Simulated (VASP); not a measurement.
# NaF (P6_3/mmc) in VASP: further runs

Aim: see how the results for NaF move with the level of theory and the settings. Levels: r2SCAN, HSE06, PBE. Tasks: single point.

All numbers are computed with VASP 6.6.1; they aren't measurements. Logs are shortened: lines on timing, memory, paths and dates and some standing lists are left out, and cuts for length are marked.

## 1. The cell of the first run

It takes space group P6_3/mmc (No. 194, hexagonal). Conventional cell: a = 3.882 Å, b = 3.882 Å, c = 4.545 Å, α = 90.00°, β = 90.00°, γ = 120.00°. Na (site symmetry -6m2) has 5 F at 2.24 to 2.27 Å within 3.0 Å. F (site symmetry -6m2) has 5 Na at 2.24 to 2.27 Å within 3.0 Å.

## 2. Single point, r2SCAN (epitaxial xy strain +0.3%)

The input, POSCAR:

```
NaF
1.0
    3.8816050879      0.0000000000      0.0000000000
   -1.9408025440      3.3615686136      0.0000000000
    0.0000000000      0.0000000000      4.5454176058
Na F
2 2
Direct
    0.3333333333      0.6666666667      0.2500000000
    0.6666666667      0.3333333333      0.7500000000
    0.6666666667      0.3333333333      0.2500000000
    0.3333333333      0.6666666667      0.7500000000
```

The input, INCAR.step1:

```
  PREC = Accurate
  ENCUT = 520
  ISMEAR = 0
  SIGMA = 0.01
  LREAL = F
  LASPH = T
  NELM = 100
  NBANDS = 22
  GGA = PE
  ALGO = Normal
  EDIFF = 1E-4
  LWAVE = T
  LCHARG = F
```

The input, INCAR.step2:

```
  PREC = Accurate
  ENCUT = 520
  EDIFF = 1E-6
  ISMEAR = 0
  SIGMA = 0.01
  LREAL = F
  LASPH = T
  NELM = 100
  ALGO = Normal
  ISIF = 2
  LWAVE = F
  LCHARG = F
  METAGGA = R2SCAN
  LMIXTAU = T
  NBANDS = 22
  ISTART = 1
```

The input, KPOINTS:

```
regular mesh
0
Gamma
  12 12 6
```

Potentials or basis: VASP PAW PBE potentials, release 64 (Na_pv, F).

On the command line:

```
$ cat potpaw_PBE.64/Na_pv/POTCAR potpaw_PBE.64/F/POTCAR > POTCAR
$ cp INCAR.step1 INCAR
$ mpirun -np 1 vasp_std > vasp.out
$ cp INCAR.step2 INCAR
$ mpirun -np 1 vasp_std > vasp.out
```

OUTCAR:

```text
PREC = Accurate
   ENCUT = 520
   EDIFF = 1E-6
   ISMEAR = 0
   LREAL = F
   LASPH = T
   NELM = 100
   ISIF = 2
   METAGGA = R2SCAN
   ISTART = 1

 ion  position               nearest neighbor table
   1  0.333  0.667  0.250-   3 2.24   3 2.24   3 2.24   4 2.27   4 2.27
   2  0.667  0.333  0.750-   4 2.24   4 2.24   4 2.24   3 2.27   3 2.27
   3  0.667  0.333  0.250-   1 2.24   1 2.24   1 2.24   2 2.27   2 2.27
   4  0.333  0.667  0.750-   2 2.24   2 2.24   2 2.24   1 2.27   1 2.27

  LATTYP: Found a hexagonal cell.
 ALAT       =     3.8816050879
 C/A-ratio  =     1.1710149546

  Lattice vectors:

 A1 = (   3.8816050879,   0.0000000000,   0.0000000000)
 A2 = (  -1.9408025440,   3.3615686136,   0.0000000000)
 A3 = (   0.0000000000,   0.0000000000,   4.5454176058)

Analysis of symmetry for initial positions (statically):
=====================================================================
 Subroutine PRICEL returns:
 Original cell was already a primitive cell.

 Routine SETGRP: Setting up the symmetry group for a
 hexagonal supercell.

 Subroutine GETGRP returns: Found 24 space group operations
 (whereof 12 operations were pure point group operations)
 out of a pool of 24 trial point group operations.

The static configuration has the point symmetry D_3d.
 The point group associated with its full space group is D_6h.

Analysis of symmetry for dynamics (positions and initial velocities):
=====================================================================
 Subroutine PRICEL returns:
 Original cell was already a primitive cell.

 Routine SETGRP: Setting up the symmetry group for a
 hexagonal supercell.

 Subroutine GETGRP returns: Found 24 space group operations
 (whereof 12 operations were pure point group operations)
 out of a pool of 24 trial point group operations.

The dynamic configuration has the point symmetry D_3d.
 The point group associated with its full space group is D_6h.

 Subroutine INISYM returns: Found 24 space group operations
 (whereof 12 operations are pure point group operations),
 and found     1 'primitive' translations

----------------------------------------------------------------------------------------

                                     Primitive cell

  volume of cell :      59.3099

  direct lattice vectors                    reciprocal lattice vectors
     3.881605088  0.000000000  0.000000000     0.257625384  0.148740085  0.000000000
    -1.940802544  3.361568614  0.000000000     0.000000000  0.297480169  0.000000000
     0.000000000  0.000000000  4.545417606     0.000000000  0.000000000  0.220001788

  length of vectors
     3.881605088  3.881605088  4.545417606     0.297480169  0.297480169  0.220001788

  position of ions in fractional coordinates (direct lattice)
     0.333333333  0.666666667  0.250000000
     0.666666667  0.333333333  0.750000000
     0.666666667  0.333333333  0.250000000
     0.333333333  0.666666667  0.750000000

  ion indices of the primitive-cell ions
   primitive index   ion index
                 1           1
                 2           2
                 3           3
                 4           4

----------------------------------------------------------------------------------------

 KPOINTS: regular mesh

Automatic generation of k-mesh.
 Grid dimensions read from file:
 generate k-points for:   12   12    6

 Generating k-lattice:

  Cartesian coordinates                     Fractional coordinates (reciprocal lattice)
     0.021468782  0.012395007  0.000000000     0.083333333  0.000000000  0.000000000
     0.000000000  0.024790014  0.000000000     0.000000000  0.083333333  0.000000000
     0.000000000  0.000000000  0.036666965     0.000000000  0.000000000  0.166666667

  Length of vectors
     0.024790014  0.024790014  0.036666965

  Shift w.r.t. Gamma in fractional coordinates (k-lattice)
     0.000000000  0.000000000  0.000000000

 Subroutine IBZKPT returns following result:
 ===========================================

 Found     76 irreducible k-points:

 Following reciprocal coordinates:
            Coordinates               Weight
  0.000000  0.000000  0.000000      1.000000
  0.083333  0.000000  0.000000      6.000000
  0.166667  0.000000  0.000000      6.000000
  0.250000  0.000000  0.000000      6.000000
  0.333333  0.000000  0.000000      6.000000
  0.416667 -0.000000  0.000000      6.000000
[... 16 lines left out ...]
  0.250000  0.000000  0.166667     12.000000
  0.333333  0.000000  0.166667     12.000000
 [... further k-points ...]
   k-points           NKPTS =     76   k-points in BZ     NKDIM =     76   number of bands    NBANDS=     22
   number of dos      NEDOS =    301   number of ions     NIONS =      4
   total plane-waves  NPLWV =  32400
   dimension x,y,z NGX =    30 NGY =   30 NGZ =   36
   dimension x,y,z NGXF=    60 NGYF=   60 NGZF=   72
   ions per type =               2   2
   NGX,Y,Z   is equivalent  to a cutoff of  12.85, 12.85, 13.17 a.u.
   NGXF,Y,Z  is equivalent  to a cutoff of  25.70, 25.70, 26.33 a.u.
 SYSTEM =  unknown system
   PREC   = accura    normal or accurate (medium, high low for compatibility)
   ISTART =      1    job   : 0-new  1-cont  2-samecut
   ICHARG =      0    charge: 1-file 2-atom 10-const
   ISPIN  =      1    spin polarized calculation?
   LNONCOLLINEAR =      F non collinear calculations
   LSORBIT =      F    spin-orbit coupling
   LASPH  =      T    aspherical Exc in radial PAW
   ENCUT  =  520.0 eV  38.22 Ry    6.18 a.u.   7.22  7.22  8.45*2*pi/ulx,y,z
   NELM   =    100;   NELMIN=  2; NELMDL=  0     # of ELM steps
   EDIFF  = 0.1E-05   stopping-criterion for ELM
   LREAL  =      F    real-space projection
   EDIFFG = 0.1E-04   stopping-criterion for IOM
   NSW    =      0    number of steps for IOM
   IBRION =     -1    ionic relax: 0-MD 1-quasi-New 2-CG
   NFREE  =      0    steps in history (QN), initial steepest desc. (CG)
   ISIF   =      2    stress and relaxation
   ISYM   =      2    0-nonsym 1-usesym 2-fastsym
   POTIM  = 0.5000    time-step for ionic-motion
   TEBEG  =    0.0;   TEEND  =   0.0 temperature during run
   PSTRESS=    0.0 pullay stress
   NELECT =      28.0000    total number of electrons
   NUPDOWN=      -1.0000    fix difference up-down
   EMIN   =  10.00;   EMAX   =-10.00  energy-range for DOS
   EFERMI =   0.00;   METHOD = LEGACY
   ISMEAR =     0;   SIGMA  =   0.01  broadening in eV -4-tet -1-fermi 0-gaus
   EFERMI_NEDOS =   21; number of points for ismear=-14 and -15
   IALGO  =     38    algorithm
   IMIX   =      4    mixing-type and parameters
     AMIX     =   0.40;   BMIX     =  1.00
     AMIX_MAG =   1.60;   BMIX_MAG =  1.00
  volume/ion in A,a.u.               =      14.83       100.06
  Fermi-wavevector in a.u.,A,eV,Ry     =   1.274731  2.408892 22.108631  1.624939
  Thomas-Fermi vector in A             =   2.407482
   LORBIT       =      0    0 simple, 1 ext, 2 COOP (PROOUT), +10 PAW based schemes
   METAGGA = R2SCAN    functional components
   LHFCALC =     F    Hartree Fock is set to
   AEXX    =    0.0000 exact exchange contribution
   IVDW    =     0    specifies the selected vdW correction
   LEPSILON=     F    determine dielectric tensor
   LRPA    =     F    only Hartree local field effects (RPA)
 non-spin polarized calculation
 Gauss-broadening in eV      SIGMA  =   0.01
  energy-cutoff  :      520.00
  volume of cell :       59.31
 maximum number of plane-waves:      1614
 NGX is ok and might be reduce to    30

 number of electron      27.9999990 magnetization

 Free energy of the ion-electron system (eV)
  ---------------------------------------------------
  ext. energy  EPLUGINS =         0.00000000
  ---------------------------------------------------
  free energy    TOTEN  =       -24.94067157 eV

  energy without entropy =      -24.94067157  energy(sigma->0) =      -24.94067157

 E-fermi :  -3.3248     XC(G=0):  -8.6717

 val. band max:       -3.4236294304   @ k =   0.0000   0.0000   0.0000
 cond. band min:       2.9088182749   @ k =   0.0000   0.0000   0.0000
 fundamental gap:      6.3324477053
 Fermi energy:        -3.3248352303

 k-point     1 :       0.0000    0.0000    0.0000
  band No.  band energies     occupation
      1     -23.6666      2.00000
      2     -23.4475      2.00000
      3     -23.0883      2.00000
      4     -23.0480      2.00000
      5     -23.0477      2.00000
      6     -23.0004      2.00000
[... 14 lines left out ...]
     21      15.9910      0.00000
     22      15.9917      0.00000

 k-point     2 :       0.0833    0.0000    0.0000
  band No.  band energies     occupation
      1     -23.6936      2.00000
      2     -23.4989      2.00000
      3     -23.0862      2.00000
      4     -23.0492      2.00000
      5     -23.0002      2.00000
      6     -22.9970      2.00000
[... 14 lines left out ...]
     21      15.6590      0.00000
     22      15.6944      0.00000

 k-point     3 :       0.1667    0.0000    0.0000
  band No.  band energies     occupation
      1     -23.7573      2.00000
      2     -23.6041      2.00000
      3     -23.0799      2.00000
      4     -23.0527      2.00000
      5     -22.9998      2.00000
      6     -22.9665      2.00000
[... 14 lines left out ...]
     21      14.9557      0.00000
     22      15.0471      0.00000

 k-point     4 :       0.2500    0.0000    0.0000
  band No.  band energies     occupation
      1     -23.8275      2.00000
      2     -23.7123      2.00000
      3     -23.0704      2.00000
      4     -23.0572      2.00000
      5     -22.9994      2.00000
      6     -22.9746      2.00000
[... 14 lines left out ...]
     21      14.1977      0.00000
     22      14.4692      0.00000

 k-point     5 :       0.3333    0.0000    0.0000
  band No.  band energies     occupation
      1     -23.8837      2.00000
      2     -23.8029      2.00000
      3     -23.0615      2.00000
      4     -23.0588      2.00000
      5     -22.9992      2.00000
      6     -22.9847      2.00000
[... 417 lines left out ...]
 k-point    22 :       0.1667    0.0000    0.1667
  band No.  band energies     occupation
      1     -23.8170      2.00000
      2     -23.7045      2.00000
      3     -23.0490      2.00000
      4     -23.0475      2.00000
      5     -23.0032      2.00000
      6     -22.9776      2.00000
[... 14 lines left out ...]
     21      14.8271      0.00000
     22      15.3713      0.00000

 k-point    23 :       0.2500    0.0000    0.1667
  band No.  band energies     occupation
      1     -23.8807      2.00000
      2     -23.7924      2.00000
      3     -23.0532      2.00000
      4     -23.0423      2.00000
      5     -23.0032      2.00000
      6     -22.9735      2.00000
[... 14 lines left out ...]
     21      14.3305      0.00000
     22      14.6531      0.00000

 k-point    24 :       0.3333    0.0000    0.1667
  band No.  band energies     occupation
      1     -23.9337      2.00000
      2     -23.8703      2.00000
      3     -23.0572      2.00000
      4     -23.0341      2.00000
      5     -23.0033      2.00000
      6     -22.9768      2.00000
[... 14 lines left out ...]
     21      13.9504      0.00000
     22      14.0297      0.00000

 [... further k-points ...]
[... 5 lines left out ...]
  --------------------------------------------------------------------------------------
  -------------------------------------------------------------------------------------
  Total       -0.3138702     -0.3138702     -0.1569712      0.0000000      0.0000000     -0.0000000
  in kB       -8.4787828     -8.4787828     -4.2403667      0.0000000      0.0000000     -0.0000000
  external PRESSURE =      -7.0659774 kB  Pullay stress =       0.0000000 kB

 VOLUME and BASIS-vectors are now :
 -----------------------------------------------------------------------------
  energy-cutoff  :      520.00
  volume of cell :       59.31
      direct lattice vectors                 reciprocal lattice vectors
     3.881605088  0.000000000  0.000000000     0.257625384  0.148740085  0.000000000
    -1.940802544  3.361568614  0.000000000     0.000000000  0.297480169  0.000000000
     0.000000000  0.000000000  4.545417606     0.000000000  0.000000000  0.220001788

 POSITION                                       TOTAL-FORCE (eV/Angst)
 -----------------------------------------------------------------------------------
     -0.00000      2.24105      1.13635         0.000000      0.000000      0.000000
      1.94080      1.12052      3.40906        -0.000000     -0.000000      0.000000
      1.94080      1.12052      1.13635        -0.000000      0.000000      0.000000
     -0.00000      2.24105      3.40906        -0.000000      0.000000      0.000000
 -----------------------------------------------------------------------------------
    total drift:                               -0.000000      0.000000     -0.000000

  FREE ENERGIE OF THE ION-ELECTRON SYSTEM (eV)
  ---------------------------------------------------
  free  energy   TOTEN  =       -24.9406715721 eV

  energy  without entropy=      -24.9406715721  energy(sigma->0) =      -24.94067157
```

Wall time 2.5 min (1 thread of Intel Xeon 6975P-C (Granite Rapids), shared host); peak memory 0.22 GiB.

What came out:

```yaml
Free_energy: -24.9407 eV
Pressure: -0.7 GPa
Band_gap_on_the_k_mesh: 6.33 eV
```

Stress tensor (GPa, compression positive):
```
-0.85  0.00  0.00
 0.00 -0.85  0.00
 0.00  0.00 -0.42
```

Caveat: the cell differs from its parent crystal (epitaxial xy strain +0.3%); the PAW data sets were made with another functional, which shifts forces and pressure a little.

## 3. Single point, HSE06 (epitaxial xy strain +0.3%)

POSCAR is that of step 2.

The input, INCAR.step1:

```
SYSTEM = NaF
PREC = Accurate
ENCUT = 520
EDIFF = 1E-5
ISMEAR = 0
SIGMA = 0.01
LREAL = .False.
LASPH = .True.
NELM = 100
ALGO = Normal
ISIF = 2
LWAVE = .True.
LCHARG = .False.
NBANDS = 22
GGA = PE
```

The input, INCAR.step2:

```
SYSTEM = NaF
PREC = Accurate
ENCUT = 520
EDIFF = 1E-6
ISMEAR = 0
SIGMA = 0.01
LREAL = .False.
LASPH = .True.
NELM = 100
ALGO = Normal
ISIF = 2
LWAVE = .False.
LCHARG = .False.
GGA = PE
LHFCALC = .True.
HFSCREEN = 0.2079
PRECFOCK = Normal
NBANDS = 22
ISTART = 1
```

The input, KPOINTS:

```
regular mesh
0
Gamma
  6 6 4
  0 0 0
```

Potentials or basis: VASP PAW PBE potentials, release 64 (Na_pv, F).

On the command line:

```
$ cat potpaw_PBE.64/Na_pv/POTCAR potpaw_PBE.64/F/POTCAR > POTCAR
$ cp INCAR.step1 INCAR
$ mpirun -np 1 vasp_std > vasp.out
$ cp INCAR.step2 INCAR
$ mpirun -np 1 vasp_std > vasp.out
```

It took 51 min on 1 thread of Intel Xeon 6975P-C (Granite Rapids), shared host; peak memory 0.3 GiB.

It converged, with:

- Free energy: -20.4562 eV
- Pressure: 0.9 GPa
- Band gap on the k mesh: 7.70 eV

Stress tensor (GPa, compression positive):
```
0.70 0.00 0.00
0.00 0.70 0.00
0.00 0.00 1.35
```

Levels at points of the mesh, in eV from the valence-band top:
| k point | band 12 | band 13 | band 14 | band 15 | band 16 | band 17 |
| --- | --- | --- | --- | --- | --- | --- |
| (0.00, 0.00, 0.00) | -0.29 | -0.29 | 0.00 | 7.70 | 15.05 | 15.20 |
| (0.50, 0.00, 0.00) | -0.62 | -0.37 | -0.17 | 10.81 | 12.63 | 15.01 |
| (0.00, 0.00, 0.50) | -0.47 | -0.47 | -0.47 | 10.03 | 10.03 | 18.62 |
| (0.50, 0.00, 0.50) | -0.49 | -0.26 | -0.26 | 11.91 | 11.91 | 14.74 |

Caveat: the cell differs from its parent crystal (epitaxial xy strain +0.3%); the PAW data sets were made with another functional, which shifts forces and pressure a little.

[end of part 1 of 2]
